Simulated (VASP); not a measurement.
# RbCrBr3 (Pm-3m) in VASP: relaxation of cell and atoms with PBE+U

Aim: the relaxation of cell and atoms of RbCrBr3 with PBE+U.

All numbers are computed with VASP 6.6.1; they aren't measurements. Logs are shortened: lines on timing, memory, paths and dates and some standing lists are left out, and cuts for length are marked.

### 1 The cell of the first run

The structure is cubic, space group Pm-3m (No. 221). Conventional cell: a = 5.493 Å, b = 5.493 Å, c = 5.493 Å, α = 90.00°, β = 90.00°, γ = 90.00°. Cr (site symmetry m-3m) has 6 Br at 2.75 Å within 3.6 Å. Br (site symmetry 4/mmm) has 2 Cr at 2.75 Å within 3.6 Å. Within 5.1 Å of Rb (site symmetry m-3m) lie 12 Br at 3.88 Å and 8 Cr at 4.76 Å.

### 2 Relaxation of cell and atoms, PBE+U, collinear spin, ferromagnetic start

INCAR reads:

```
SYSTEM = RbCrBr3
ALGO = Normal
EDIFF = 1E-7
EDIFFG = -0.01
ENCUT = 600
GGA = PE
IBRION = 2
ISIF = 3
ISMEAR = 0
ISPIN = 2
ISYM = 0
KPAR = 4
LASPH = .True.
LCHARG = .False.
LDAU = .True.
LDAUJ = 0 0 0
LDAUL = 2 -1 -1
LDAUPRINT = 1
LDAUTYPE = 2
LDAUU = 5.2 0 0
LMAXMIX = 4
LORBIT = 11
LREAL = .False.
LWAVE = .False.
MAGMOM = 4 0 0 0 0
NELM = 150
NSW = 100
PREC = Accurate
SIGMA = 0.0592
```

KPOINTS reads:

```
k-points
0
Gamma
  5 5 5
  0 0 0
```

POSCAR reads:

```
RbCrBr3
1.0
    5.4928092800      0.0000000000      0.0000000000
    0.0000000000      5.4928092800      0.0000000000
    0.0000000000      0.0000000000      5.4928092800
Cr Br Rb
1 3 1
Direct
    0.0000000000      0.0000000000      0.0000000000
    0.5000000000      0.0000000000      0.0000000000
    0.0000000000      0.5000000000      0.0000000000
    0.0000000000      0.0000000000      0.5000000000
    0.5000000000      0.5000000000      0.5000000000
```

Potentials or basis: VASP PAW PBE potentials, release 64 (Cr_pv, Br, Rb_sv).

On the command line:

```bash
$ cat potpaw_PBE.64/Cr_pv/POTCAR potpaw_PBE.64/Br/POTCAR potpaw_PBE.64/Rb_sv/POTCAR > POTCAR
$ mpirun -np 4 vasp_std > vasp.out
```

OUTCAR:

```text
SYSTEM = RbCrBr3
   EDIFF = 1E-7
   EDIFFG = -0.01
   ENCUT = 600
   GGA = PE
   IBRION = 2
   ISIF = 3
   ISMEAR = 0
   ISPIN = 2
   ISYM = 0
   LASPH = .True.
   LORBIT = 11
   LREAL = .False.
   NELM = 150
   NSW = 100
   PREC = Accurate

 ion  position               nearest neighbor table
   1  0.000  0.000  0.000-   2 2.75   3 2.75   4 2.75   4 2.75   3 2.75   2 2.75
   2  0.500  0.000  0.000-   1 2.75   1 2.75   5 3.88   5 3.88   5 3.88   5 3.88
   3  0.000  0.500  0.000-   1 2.75   1 2.75   5 3.88   5 3.88   5 3.88   5 3.88
   4  0.000  0.000  0.500-   1 2.75   1 2.75   5 3.88   5 3.88   5 3.88   5 3.88
   5  0.500  0.500  0.500-   2 3.88   3 3.88   4 3.88   2 3.88   3 3.88   2 3.88   4 3.88   2 3.88
                             3 3.88   4 3.88   3 3.88   4 3.88

IMPORTANT INFORMATION: All symmetrisations will be switched off!
NOSYMM: (Re-)initialisation of all symmetry stuff for point group C_1.

----------------------------------------------------------------------------------------

                                     Primitive cell

  volume of cell :     165.7233

  direct lattice vectors                    reciprocal lattice vectors
     5.492809280  0.000000000  0.000000000     0.182056203  0.000000000  0.000000000
     0.000000000  5.492809280  0.000000000     0.000000000  0.182056203  0.000000000
     0.000000000  0.000000000  5.492809280     0.000000000  0.000000000  0.182056203

  length of vectors
     5.492809280  5.492809280  5.492809280     0.182056203  0.182056203  0.182056203

  position of ions in fractional coordinates (direct lattice)
     0.000000000  0.000000000  0.000000000
     0.500000000  0.000000000  0.000000000
     0.000000000  0.500000000  0.000000000
     0.000000000  0.000000000  0.500000000
     0.500000000  0.500000000  0.500000000

  ion indices of the primitive-cell ions
   primitive index   ion index
                 1           1
                 2           2
                 3           3
                 4           4
                 5           5

----------------------------------------------------------------------------------------

 KPOINTS: k-points

Automatic generation of k-mesh.
 Grid dimensions read from file:
 generate k-points for:    5    5    5

 Generating k-lattice:

  Cartesian coordinates                     Fractional coordinates (reciprocal lattice)
     0.036411241  0.000000000  0.000000000     0.200000000  0.000000000  0.000000000
[... 121 lines left out ...]
  Total       -1.4116808     -1.4108050     -1.4108129      0.0000028      0.0000099     -0.0000004
  in kB      -13.6478281    -13.6393610    -13.6394375      0.0000272      0.0000953     -0.0000042
  external PRESSURE =     -13.6422088 kB  Pullay stress =       0.0000000 kB
[... 59 lines left out ...]
  FREE ENERGIE OF THE ION-ELECTRON SYSTEM (eV)
  ---------------------------------------------------
  free  energy   TOTEN  =       -18.6107700122 eV

  energy  without entropy=      -18.6082777468  energy(sigma->0) =      -18.60952388

atom =   1  type =  1  l = 2

 onsite density matrix

spin component  1

  0.9290  0.0000  0.0000  0.0000 -0.0000
  0.0000  0.9290 -0.0000  0.0000  0.0000
  0.0000 -0.0000  0.6188 -0.0000 -0.0002
  0.0000  0.0000 -0.0000  0.9290 -0.0000
 -0.0000  0.0000 -0.0002 -0.0000  0.6188

spin component  2

  0.0102  0.0000  0.0000  0.0000  0.0000
  0.0000  0.0102  0.0000  0.0000 -0.0000
  0.0000  0.0000  0.0469 -0.0000  0.0001
  0.0000  0.0000 -0.0000  0.0102 -0.0000
  0.0000 -0.0000  0.0001 -0.0000  0.0469

 occupancies and eigenvectors

  o =  0.0102  v =  0.0000  0.0000  0.0000  0.0000  0.0000  0.0006 -1.0000  0.0000  0.0004 -0.0000      0.0000  0.0000  0.0000  0.0000  0.0000  0.0000  0.0000  0.0000  0.0000  0.0000
  o =  0.0102  v =  0.0000  0.0000  0.0000  0.0000  0.0000  1.0000  0.0006 -0.0000 -0.0004 -0.0000      0.0000  0.0000  0.0000  0.0000  0.0000  0.0000  0.0000  0.0000  0.0000  0.0000
  o =  0.0102  v =  0.0000  0.0000  0.0000  0.0000  0.0000  0.0004  0.0004  0.0000  1.0000  0.0000      0.0000  0.0000  0.0000  0.0000  0.0000  0.0000  0.0000  0.0000  0.0000  0.0000
  o =  0.0468  v =  0.0000  0.0000  0.0000  0.0000  0.0000 -0.0000  0.0000  0.5837 -0.0000 -0.8120      0.0000  0.0000  0.0000  0.0000  0.0000  0.0000  0.0000  0.0000  0.0000  0.0000
  o =  0.0469  v =  0.0000  0.0000  0.0000  0.0000  0.0000  0.0000  0.0000  0.8120 -0.0000  0.5837      0.0000  0.0000  0.0000  0.0000  0.0000  0.0000  0.0000  0.0000  0.0000  0.0000
  o =  0.6185  v = -0.0000  0.0000 -0.7262 -0.0000 -0.6875  0.0000  0.0000  0.0000  0.0000  0.0000      0.0000  0.0000  0.0000  0.0000  0.0000  0.0000  0.0000  0.0000  0.0000  0.0000
  o =  0.6190  v =  0.0000 -0.0000 -0.6875 -0.0000  0.7262  0.0000  0.0000  0.0000  0.0000  0.0000      0.0000  0.0000  0.0000  0.0000  0.0000  0.0000  0.0000  0.0000  0.0000  0.0000
  o =  0.9290  v =  1.0000 -0.0021  0.0000 -0.0008 -0.0000  0.0000  0.0000  0.0000  0.0000  0.0000      0.0000  0.0000  0.0000  0.0000  0.0000  0.0000  0.0000  0.0000  0.0000  0.0000
  o =  0.9290  v = -0.0021 -1.0000  0.0000  0.0015 -0.0000  0.0000  0.0000  0.0000  0.0000  0.0000      0.0000  0.0000  0.0000  0.0000  0.0000  0.0000  0.0000  0.0000  0.0000  0.0000
  o =  0.9290  v = -0.0008 -0.0015  0.0000 -1.0000  0.0000  0.0000  0.0000  0.0000  0.0000  0.0000      0.0000  0.0000  0.0000  0.0000  0.0000  0.0000  0.0000  0.0000  0.0000  0.0000

--------------------------------------- Ionic step        3  -------------------------------------------

 number of electron      41.9999994 magnetization       4.0000000

 Free energy of the ion-electron system (eV)
  ---------------------------------------------------
  ext. energy  EPLUGINS =         0.00000000
  ---------------------------------------------------
  free energy    TOTEN  =       -18.61488022 eV

  energy without entropy =      -18.61249808  energy(sigma->0) =      -18.61368915

 E-fermi :   1.2919     XC(G=0):  -8.2160

 val. band max:        1.2465281166   @ k =   0.0000   0.2000   0.2000
 cond. band min:       1.3567596252   @ k =  -0.2000   0.4000   0.4000
 fundamental gap:      0.1102315086
 Fermi energy:         1.2919055507

 spin component 1

 k-point     1 :       0.0000    0.0000    0.0000
  band No.  band energies     occupation
      1     -42.3066      1.00000
      2     -42.3063      1.00000
      3     -42.3062      1.00000
      4     -24.9378      1.00000
      5     -13.5019      1.00000
      6     -12.8872      1.00000
[... 1467 lines left out ...]
  FREE ENERGIE OF THE ION-ELECTRON SYSTEM (eV)
  ---------------------------------------------------
  free  energy   TOTEN  =       -18.6148802224 eV

  energy  without entropy=      -18.6124980819  energy(sigma->0) =      -18.61368915

 reached required accuracy - stopping structural energy minimisation

 total charge

# of ion       s       p       d       tot
------------------------------------------
    1        0.172   6.120   4.130  10.421
    2        1.606   3.273   0.010   4.890
    3        1.606   3.273   0.010   4.889
    4        1.606   3.273   0.010   4.889
    5        1.934   5.351   0.013   7.299
--------------------------------------------------
tot          6.924  21.291   4.174  32.388

 magnetization (x)

# of ion       s       p       d       tot
------------------------------------------
    1        0.037   0.022   3.887   3.946
    2        0.000  -0.069   0.006  -0.063
    3        0.000  -0.069   0.006  -0.063
    4        0.000  -0.069   0.006  -0.063
    5        0.000   0.000   0.000   0.001
--------------------------------------------------
tot          0.037  -0.184   3.905   3.759
```

OSZICAR:

```text
N       E                     dE             d eps       ncg     rms          rms(c)
DAV:   1     0.348305961725E+03    0.34831E+03   -0.21138E+04  7732   0.152E+03
DAV:   2     0.127021479762E+02   -0.33560E+03   -0.32770E+03  8913   0.317E+02
[... 43 lines left out ...]
DAV:   7    -0.186154921031E+02   -0.47838E-03   -0.12948E-03  8792   0.118E-01    0.175E-01
DAV:   8    -0.186149523557E+02    0.53975E-03   -0.20158E-03  9118   0.134E-01    0.632E-02
DAV:   9    -0.186148919938E+02    0.60362E-04   -0.35610E-04  8478   0.760E-02    0.263E-02
DAV:  10    -0.186148818691E+02    0.10125E-04   -0.69562E-05  8458   0.308E-02    0.145E-02
DAV:  11    -0.186148800153E+02    0.18538E-05   -0.25778E-05  9000   0.163E-02    0.577E-03
DAV:  12    -0.186148802721E+02   -0.25682E-06   -0.47888E-06  8356   0.690E-03    0.282E-03
DAV:  13    -0.186148802224E+02    0.49731E-07   -0.37472E-07  6620   0.288E-03
   3 F= -.18614880E+02 E0= -.18613689E+02  d E =-.429468E-01  mag=     4.0000
```

CONTCAR:

```text
RbCrBr3
   1.00000000000000
     5.3870953003062150    0.0000002109448198   -0.0000000326503613
     0.0000002104784528    5.3871608855364563    0.0000007356020748
    -0.0000000291404312    0.0000007380622381    5.3871602929477662
  Cr              Br              Rb
     1     3     1
Direct
     0.0000000101752823    0.9999999940667555    0.0000000143189657
     0.4999999998051241    0.0000000019033419    0.9999999971140365
     0.9999999987640831    0.5000000005997208    0.9999999970391478
     0.9999999963491055    0.0000000018889949    0.4999999953505016
     0.4999999949064049    0.5000000015411868    0.4999999961773484

  0.00000000E+00  0.00000000E+00  0.00000000E+00
  0.00000000E+00  0.00000000E+00  0.00000000E+00
  0.00000000E+00  0.00000000E+00  0.00000000E+00
  0.00000000E+00  0.00000000E+00  0.00000000E+00
  0.00000000E+00  0.00000000E+00  0.00000000E+00
```

It took 11 min on 4 MPI ranks of AMD EPYC 7R43 (Zen 3), shared host; peak memory 0.81 GiB.

What came out:

```
Free energy                                           : -18.6149 eV
Relaxed volume                                        : 31.27 Å³/atom
Relaxed cell                                          : a = 5.387 Å, b = 5.387 Å, c = 5.387 Å, α = 90.00°, β = 90.00°, γ = 90.00°
Space group after relaxing (to 0.1 Å)                 : Pm-3m (No. 221)
Energy gained by relaxing                             : 8.6 meV/atom
Ionic steps                                           : 3
Pressure after relaxing                               : 0.0 GPa
Band gap on the k mesh                                : zero (filled and empty bands overlap)
Net moment                                            : 4.00 μB per cell
Site moments                                          : Cr +3.95; Br -0.06; Rb +0.00 μB
Valence electrons inside the program's atomic spheres : Cr 10.42; Br 4.89; Rb 7.30
```

Step by step:
```csv
step,energy change (eV),largest force (eV/Å),pressure (GPa),volume (Å³)
1,0.0000,0.0000,-1.36,165.72
2,-0.0388,0.0000,-0.46,159.05
3,-0.0429,0.0000,-0.02,156.34
```

Final structure:
```
CELL_PARAMETERS angstrom
5.38710 0.00000 0.00000
0.00000 5.38716 0.00000
0.00000 0.00000 5.38716
ATOMIC_POSITIONS crystal
Cr 0.00000 0.00000 0.00000
Br 0.50000 0.00000 0.00000
Br 0.00000 0.50000 0.00000
Br 0.00000 0.00000 0.50000
Rb 0.50000 0.50000 0.50000
```

Levels at points of the mesh, in eV from the Fermi level:
Spin up:
| k point | band 21 | band 22 | band 23 | band 24 | band 25 | band 26 |
| --- | --- | --- | --- | --- | --- | --- |
| (0.00, 0.00, 0.00) | -1.56 | -1.56 | -0.94 | -0.94 | 1.96 | 3.49 |
Spin down:
| k point | band 15 | band 16 | band 17 | band 18 | band 19 | band 20 | band 21 | band 22 | band 23 | band 24 |
| --- | --- | --- | --- | --- | --- | --- | --- | --- | --- | --- |
| (0.00, 0.00, 0.00) | -1.94 | -1.94 | -1.61 | -1.61 | -1.61 | 3.09 | 3.78 | 3.92 | 3.92 | 3.92 |

Eigenvalues of the final occupation matrices:
```
    site  spin  trace               eigenvalues
site 1 d     1   4.02  0.62 0.62 0.93 0.93 0.93
site 1 d     2   0.12  0.01 0.01 0.01 0.05 0.05
```

The gap in the log of VASP goes by the Fermi energy; the results here count the filled bands.